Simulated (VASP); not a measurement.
Here is a VASP 6.6.1 calculation.

Contents of INCAR:

```
SYSTEM = FeSi
PREC     = Accurate       ! precision mode
ENCUT    = 520            ! plane-wave cutoff, eV
EDIFF    = 1E-6           ! SCF threshold, eV
ISMEAR   = 0              ! smearing method
SIGMA    = 0.01           ! smearing width, eV
LREAL    = .FALSE.        ! projectors in reciprocal space
LASPH    = .TRUE.         ! aspherical terms in the spheres
NELM     = 80             ! most SCF steps
ALGO     = Normal         ! electronic algorithm
ISIF     = 2              ! what is computed and relaxed
LWAVE    = .FALSE.        ! write WAVECAR
LCHARG   = .FALSE.        ! write CHGCAR
GGA      = PE             ! functional
IVDW     = 12             ! dispersion correction
NBANDS   = 34             ! bands
```

The input KPOINTS:

```
regular mesh
0
G
  8 8 8
  0 0 0
```

Contents of POSCAR:

```
FeSi
1.0
    4.4015082992      0.0000000000      0.0000000000
    0.0000000000      4.4015082992      0.0000000000
    0.0000000000      0.0000000000      4.4015082992
Fe Si
4 4
Direct
    0.1372997071      0.1372997071      0.1372997071
    0.3627002929      0.8627002929      0.6372997071
    0.6372997071      0.3627002929      0.8627002929
    0.8627002929      0.6372997071      0.3627002929
    0.8413027952      0.8413027952      0.8413027952
    0.6586972048      0.1586972048      0.3413027952
    0.3413027952      0.6586972048      0.1586972048
    0.1586972048      0.3413027952      0.6586972048
```

Potentials or basis: VASP PAW PBE potentials, release 64 (Fe, Si).

The run is started by

```bash
$ cat potpaw_PBE.64/Fe/POTCAR potpaw_PBE.64/Si/POTCAR > POTCAR
$ mpirun -np 1 vasp_std > vasp.out
```

(1) What does it give for the dispersion energy per atom?

(2) What does it give for the largest force?

Answers

(1) -0.478 eV.

(2) 0.041 eV/Å.

The PBE+D3(BJ) single point behind this (8 atoms in its input) took 4.9 min of wall time on one MPI rank of Intel Xeon 8259CL. The host was shared with other jobs.
